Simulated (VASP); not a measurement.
A run of VASP 6.6.1 is set up as follows.

INCAR

```
PREC = Accurate ; ENCUT = 500
EDIFF = 1E-6 ; ISMEAR = 0
SIGMA = 0.1 ; LREAL = F
LASPH = T ; NELM = 120
ALGO = Normal ; ISIF = 2
LWAVE = F ; LCHARG = T
GGA = PE ; LELF = T
LVHAR = T ; NBANDS = 52
GGA_COMPAT = F
```

The input KPOINTS:

```
regular mesh
0
Gamma
  6 6 2
```

POSCAR

```
BiMo2
1.0
    3.2263666249      0.0000000000      0.0000000000
   -1.6131833124      2.7941154591      0.0000000000
    0.0000000000      0.0000000000     12.5492431364
Bi Mo
2 4
Direct
    0.3333333333      0.6666666667      0.2500000000
    0.6666666667      0.3333333333      0.7500000000
    0.3333333333      0.6666666667      0.6275000000
    0.6666666667      0.3333333333      0.1275000000
    0.3333333333      0.6666666667      0.8725000000
    0.6666666667      0.3333333333      0.3725000000
```

Potentials or basis: VASP PAW PBE potentials, release 64 (Bi_d, Mo_sv).

Command:

```bash
$ cat potpaw_PBE.64/Bi_d/POTCAR potpaw_PBE.64/Mo_sv/POTCAR > POTCAR
$ mpirun -np 1 vasp_std > vasp.out
```

(1) Predict the largest force.

(2) What does it give for the pressure?

(3) What does it give for the band gap on the k mesh?

Answers

(1) 10.690 eV/Å.

(2) 61.4 GPa.

(3) zero (bands 43 and 44 overlap by 0.86 eV).

Caveat: the k points lie up to 0.37 Å⁻¹ apart, too coarse for converged energies and pressures of a metal; spin-orbit coupling is left out, which moves the levels of the heavy elements; forces of over 1 eV/Å act on the atoms, so gaps and moduli don't describe the material at rest.

The PBE single point behind this (6 atoms in its input) needed 2.7 min on one MPI rank of Intel Xeon 8481C. The host was shared with other jobs.
